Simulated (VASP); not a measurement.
Write the native input for VASP 6.6.1 that does the following.

| Item | Value |
| --- | --- |
| Task | single point |
| Functional | LDA |
| Potentials or basis | VASP PAW LDA potentials, release 64 (Pd, O, S) |
| Cutoff | 520 eV |
| k mesh | 12 × 12 × 1 |
| Occupations | fermi-dirac, width 0.02 eV |
| Spin | no spin polarisation |
| Dipole correction | yes |
| Further INCAR settings | ALGO = Normal; EDIFF = 1e-06; NBANDS = 18 |

The structure of PdSO lies in POSCAR:

```
PdSO
1.0
    3.8581942808      0.0000000000      0.0000000000
   -1.9290971404      3.3412942599      0.0000000000
    0.0000000000      0.0000000000     29.5638845584
Pd O S
1 1 1
Direct
    0.3333333333      0.6666666667      0.3020434966
    0.6666666667      0.3333333333      0.3328083495
    0.6666666667      0.3333333333      0.2784246195
```

The input as run:

INCAR

```
SYSTEM = PdSO
PREC = Accurate ; ENCUT = 520
EDIFF = 1E-6 ; ISMEAR = -1
SIGMA = 0.02 ; LREAL = .FALSE.
LASPH = .TRUE. ; NELM = 80
ALGO = Normal ; ISIF = 2
LWAVE = .FALSE. ; LCHARG = .FALSE.
LDIPOL = .TRUE. ; IDIPOL = 3
DIPOL = 0.5 0.5 0.304 ; NBANDS = 18
```

KPOINTS

```
Automatic mesh
0
G
  12 12 1
  0 0 0
```

Potentials or basis: VASP PAW LDA potentials, release 64 (Pd, O, S).

Run with:

```bash
$ cat potpaw_LDA.64/Pd/POTCAR potpaw_LDA.64/O/POTCAR potpaw_LDA.64/S/POTCAR > POTCAR
$ mpirun -np 1 vasp_std > vasp.out
```

It gave:

```yaml
Largest_force: 0.387 eV/Å
Band_gap_on_the_k_mesh: 0.02 eV (least direct gap 0.46 eV)
```

Caveat: the smearing spreads over this small gap.

Run time: 110 s on 1 thread of Intel(R) Xeon(R) 6975P-C (Granite Rapids), with other jobs on the host, peak memory 0.45 GiB.
